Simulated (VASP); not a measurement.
# SiO2 (P1) in VASP: further runs, part 2 of 2

VASP 6.6.1.

### Step 4. Single point, PBE+D3(BJ) (dynamics (nvt nose hoover) at 2600 K, volume x 1.1, from the last frame before)

INCAR

```
  PREC = Accurate
  ENCUT = 520
  EDIFF = 1E-6
  ISMEAR = -1
  SIGMA = 0.2241
  LREAL = Auto
  LASPH = True
  NELM = 100
  ALGO = Normal
  ISIF = 2
  LWAVE = False
  LCHARG = False
  GGA = PE
  IVDW = 12
  NBANDS = 63
```

KPOINTS

```
Automatic mesh
0
Gamma
  2 2 2
  0.5 0.5 0.5
```

POSCAR

```
SiO2
1.0
    0.0000000000      0.0000000000      5.3265653958
    0.0000000000     -8.6298617652      0.0000000000
    7.3085432174      4.3149308826     -2.6632826979
Si O
6 12
Direct
    0.7569376955     -0.0014044362      0.9840593106
    0.3568051025      0.6836125559      0.3084083836
    0.1322572275      0.3263678372      0.6858842933
    0.2399035884     -0.0284942496     -0.0342497804
    0.8845952073      0.6624598024      0.3171203797
    0.6197442125      0.3551968578      0.7284818385
    0.5683519422      0.7006290258      0.2131796931
    0.3524420404      0.3988397933      0.6227692530
    0.9480188590     -0.0304483594      0.8358186876
    0.5081382182      0.0927928190     -0.0316461151
    0.1628025681      0.8376526198      0.3963681836
    0.8538136840      0.4442124129      0.8951326968
    0.1361959550      0.5117446852      0.2556036059
    0.8576169107      0.2635594122      0.5526786775
    0.4579567880      0.8370729849      0.9219974213
    0.0505950414      1.0199693856      0.1042152967
    0.7497957225      0.6397345076      0.4537760675
    0.3713997172      0.2882104967      0.7981795861
```

Potentials or basis: VASP PAW PBE potentials, release 64 (Si, O).

The run is started by

```sh
> cat potpaw_PBE.64/Si/POTCAR potpaw_PBE.64/O/POTCAR > POTCAR
> mpirun -np 1 vasp_std > vasp.out
```

OUTCAR:

```text
PREC = Accurate
   ENCUT = 520
   EDIFF = 1E-6
   ISMEAR = -1
   LREAL = Auto
   LASPH = True
   NELM = 100
   ISIF = 2
   GGA = PE
   IVDW = 12
 IVDW          = 12

 ion  position               nearest neighbor table
   1  0.757  0.999  0.984-  16 1.56  10 1.56   9 1.82  15 1.87   4 2.63   4 2.71
   2  0.357  0.684  0.308-   7 1.64  13 1.67  11 1.71  17 2.25   5 2.55   5 2.80
   3  0.132  0.326  0.686-  14 1.48  18 1.51   8 1.68   6 2.50  12 2.55   6 2.86
   4  0.240  0.972  0.966-   9 1.63  15 1.64  16 1.72  10 1.76   1 2.63   1 2.71
   5  0.885  0.662  0.317-  17 1.67   7 1.78  11 1.82  13 1.88   2 2.55   2 2.80
   6  0.620  0.355  0.728-  12 1.46   8 1.61  18 1.82  14 2.16   3 2.50   3 2.86
   7  0.568  0.701  0.213-   2 1.64   5 1.78
   8  0.352  0.399  0.623-   6 1.61   3 1.68
   9  0.948  0.970  0.836-   4 1.63   1 1.82
  10  0.508  0.093  0.968-   1 1.56   4 1.76
  11  0.163  0.838  0.396-   2 1.71   5 1.82
  12  0.854  0.444  0.895-   6 1.46   3 2.55
  13  0.136  0.512  0.256-   2 1.67   5 1.88
  14  0.858  0.264  0.553-   3 1.48   6 2.16
  15  0.458  0.837  0.922-   4 1.64   1 1.87
  16  0.051  0.020  0.104-   1 1.56   4 1.72
  17  0.750  0.640  0.454-   5 1.67   2 2.25
  18  0.371  0.288  0.798-   3 1.51   6 1.82

  LATTYP: Found a body centered orthorhombic cell.
 ALAT       =     5.3265653958
 B/A-ratio  =     1.6201550387
 C/A-ratio  =     2.7441860465

  Lattice vectors:

 A1 = (  -7.3085432174,  -4.3149308826,   2.6632826979)
 A2 = (  -7.3085432174,   4.3149308826,  -2.6632826979)
 A3 = (   7.3085432174,  -4.3149308826,  -2.6632826979)

Analysis of symmetry for initial positions (statically):
=====================================================================
 Subroutine PRICEL returns:
 Original cell was already a primitive cell.

 Routine SETGRP: Setting up the symmetry group for a
 body centered orthorhombic supercell.

 Subroutine GETGRP returns: Found  1 space group operations
 (whereof  1 operations were pure point group operations)
 out of a pool of  8 trial point group operations.

The static configuration has the point symmetry C_1 .

Analysis of symmetry for dynamics (positions and initial velocities):
=====================================================================
 Subroutine PRICEL returns:
 Original cell was already a primitive cell.

 Routine SETGRP: Setting up the symmetry group for a
 body centered orthorhombic supercell.

 Subroutine GETGRP returns: Found  1 space group operations
 (whereof  1 operations were pure point group operations)
 out of a pool of  8 trial point group operations.

The dynamic configuration has the point symmetry C_1 .

 Subroutine INISYM returns: Found  1 space group operations
 (whereof  1 operations are pure point group operations),
 and found     1 'primitive' translations

----------------------------------------------------------------------------------------

                                     Primitive cell

  volume of cell :     335.9556

  direct lattice vectors                    reciprocal lattice vectors
     0.000000000  0.000000000  5.326565396     0.068413087  0.000000000  0.187738238
     0.000000000 -8.629861765  0.000000000     0.068413087 -0.115876711  0.000000000
     7.308543217  4.314930883 -2.663282698     0.136826173  0.000000000  0.000000000

  length of vectors
[... 77 lines left out ...]
 -0.250000 -0.250000  0.250000      2.000000
 -0.250000  0.250000  0.000000      2.000000
   k-points           NKPTS =      8   k-points in BZ     NKDIM =      8   number of bands    NBANDS=     63
   number of dos      NEDOS =    301   number of ions     NIONS =     18
   total plane-waves  NPLWV = 179200
   dimension x,y,z NGX =    40 NGY =   64 NGZ =   70
   dimension x,y,z NGXF=    80 NGYF=  128 NGZF=  140
   ions per type =               6  12
   NGX,Y,Z   is equivalent  to a cutoff of  12.48, 12.33, 13.08 a.u.
   NGXF,Y,Z  is equivalent  to a cutoff of  24.97, 24.66, 26.16 a.u.
 SYSTEM =  unknown system
   PREC   = accura    normal or accurate (medium, high low for compatibility)
   ISTART =      0    job   : 0-new  1-cont  2-samecut
   ICHARG =      2    charge: 1-file 2-atom 10-const
   ISPIN  =      1    spin polarized calculation?
   LNONCOLLINEAR =      F non collinear calculations
   LSORBIT =      F    spin-orbit coupling
   LASPH  =      T    aspherical Exc in radial PAW
   ENCUT  =  520.0 eV  38.22 Ry    6.18 a.u.   9.90 16.05 16.54*2*pi/ulx,y,z
   NELM   =    100;   NELMIN=  2; NELMDL= -5     # of ELM steps
   EDIFF  = 0.1E-05   stopping-criterion for ELM
   LREAL  =      T    real-space projection
   EDIFFG = 0.1E-04   stopping-criterion for IOM
   NSW    =      0    number of steps for IOM
   IBRION =     -1    ionic relax: 0-MD 1-quasi-New 2-CG
   NFREE  =      0    steps in history (QN), initial steepest desc. (CG)
   ISIF   =      2    stress and relaxation
   ISYM   =      2    0-nonsym 1-usesym 2-fastsym
   POTIM  = 0.5000    time-step for ionic-motion
   TEBEG  =    0.0;   TEEND  =   0.0 temperature during run
   PSTRESS=    0.0 pullay stress
   NELECT =      96.0000    total number of electrons
   NUPDOWN=      -1.0000    fix difference up-down
   EMIN   =  10.00;   EMAX   =-10.00  energy-range for DOS
   EFERMI =   0.00;   METHOD = LEGACY
   ISMEAR =    -1;   SIGMA  =   0.22  broadening in eV -4-tet -1-fermi 0-gaus
   EFERMI_NEDOS =   21; number of points for ismear=-14 and -15
   IALGO  =     38    algorithm
   IMIX   =      4    mixing-type and parameters
     AMIX     =   0.40;   BMIX     =  1.00
     AMIX_MAG =   1.60;   BMIX_MAG =  1.00
  volume/ion in A,a.u.               =      18.66       125.95
  Fermi-wavevector in a.u.,A,eV,Ry     =   1.078296  2.037684 15.819792  1.162722
  Thomas-Fermi vector in A             =   2.214231
   LORBIT       =      0    0 simple, 1 ext, 2 COOP (PROOUT), +10 PAW based schemes
   GGA     = PE    functional components
   LHFCALC =     F    Hartree Fock is set to
   AEXX    =    0.0000 exact exchange contribution
   IVDW    =    12    specifies the selected vdW correction
   LEPSILON=     F    determine dielectric tensor
   LRPA    =     F    only Hartree local field effects (RPA)
 non-spin polarized calculation
  energy-cutoff  :      520.00
  volume of cell :      335.96
 maximum number of plane-waves:      9053
   NGX = 19   NGY = 33   NGZ = 33

 number of electron      96.0000002 magnetization

 Free energy of the ion-electron system (eV)
  ---------------------------------------------------
  ext. energy  EPLUGINS =         0.00000000
  ---------------------------------------------------
  free energy    TOTEN  =      -122.66099541 eV

  energy without entropy =     -122.62662809  energy(sigma->0) =     -122.64381175

 E-fermi :   0.8960     XC(G=0):  -7.3868

 val. band max:       -0.2854333467   @ k =   0.2500   0.2500   0.2500
 cond. band min:       1.9818397865   @ k =  -0.2500  -0.2500   0.2500
 fundamental gap:      2.2672731332
 Fermi energy:         0.8959531962

 k-point     1 :       0.2500    0.2500    0.2500
  band No.  band energies     occupation
      1     -21.0963      2.00000
      2     -21.0508      2.00000
      3     -20.2268      2.00000
      4     -20.1467      2.00000
      5     -19.5347      2.00000
      6     -19.4590      2.00000
[... 493 lines left out ...]
     59       6.2782      0.00000
     60       6.5404      0.00000
 [bands above 60 left out]

------------------------ aborting loop because EDIFF is reached ----------------------------------------

 Edisp (eV)   -1.61709

 E8    (eV) :    -0.5234

  FORCE on cell =-STRESS in cart. coord.  units (eV):
  Direction    XX          YY          ZZ          XY          YZ          ZX
  --------------------------------------------------------------------------------------
  -------------------------------------------------------------------------------------
  Total      18.41645    14.59276   -38.14076     8.37231     4.02372    18.11604
  in kB      87.82833    69.59308  -181.89386    39.92766    19.18917    86.39565
  external pressure =       -8.16 kB  Pullay stress =        0.00 kB

 VOLUME and BASIS-vectors are now :
 -----------------------------------------------------------------------------
  energy-cutoff  :      520.00
  volume of cell :      335.96
      direct lattice vectors                 reciprocal lattice vectors
     0.000000000  0.000000000  5.326565396     0.068413087  0.000000000  0.187738238
     0.000000000 -8.629861765  0.000000000     0.068413087 -0.115876711  0.000000000
     7.308543217  4.314930883 -2.663282698     0.136826173  0.000000000  0.000000000

 POSITION                                       TOTAL-FORCE (eV/Angst)
 -----------------------------------------------------------------------------------
      7.19204     -4.37159      1.41105        -4.433435      1.131633     -0.435212
      2.25402     -4.56872      1.07917         1.575525      1.905813      1.216391
      5.01281      0.14303     -1.12223         1.163937     -2.361255      2.466383
      7.05823     -4.21681     -1.29420        -0.917156     -1.461932      1.089001
      2.31769     -4.34858      3.86727         1.838803      0.946692     -0.338104
      5.32414      0.07805      1.36096        -4.040750      0.677005     -3.547988
[... 10 lines left out ...]
      3.31644     -3.56281      2.78530        -1.013705     -0.868230     -0.069586
      5.83353      0.95687     -0.14749         3.274713      4.724408      2.417573
 -----------------------------------------------------------------------------------
    total drift:                                0.009667     -0.010081     -0.004902

  FREE ENERGIE OF THE ION-ELECTRON SYSTEM (eV)
  ---------------------------------------------------
  free  energy   TOTEN  =      -124.2780842795 eV

  energy  without entropy=     -124.2437169643  energy(sigma->0) =     -124.26090062
```

It took 3.9 min on 1 thread of Intel Xeon Platinum 8259CL at 2.50GHz (Skylake/Cascade Lake), shared host; peak memory 0.43 GiB.

Results:

| Quantity | Value |
| --- | --- |
| Free energy | -124.2781 eV |
| Pressure | -0.8 GPa |
| Largest force | 7.260 eV/Å |
| Band gap on the k mesh | 2.27 eV, indirect (least direct gap 2.28 eV) |
| Dispersion energy per atom | -0.090 eV |

Forces in eV/Å, atoms in the order of the input:
```
Si  -4.433  1.132 -0.435
Si   1.576  1.906  1.216
Si   1.164 -2.361  2.466
Si  -0.917 -1.462  1.089
Si   1.839  0.947 -0.338
Si  -4.041  0.677 -3.548
O   -1.151 -0.855  0.687
O   -2.555 -3.142  0.244
O   -3.245 -0.869 -1.531
O    2.396 -6.521 -2.106
O   -1.242  1.007 -0.074
O    4.450 -0.735  4.920
O   -0.045 -1.728 -1.369
O   -2.537  0.370 -6.593
O    0.207  5.088  0.744
O    6.274  2.691  2.280
O   -1.014 -0.868 -0.070
O    3.275  4.724  2.418
```

Caveat: the k points lie up to 0.63 Å⁻¹ apart; forces of over 1 eV/Å act on the atoms, so gaps and moduli don't describe the material at rest. A k mesh can miss the band edges.
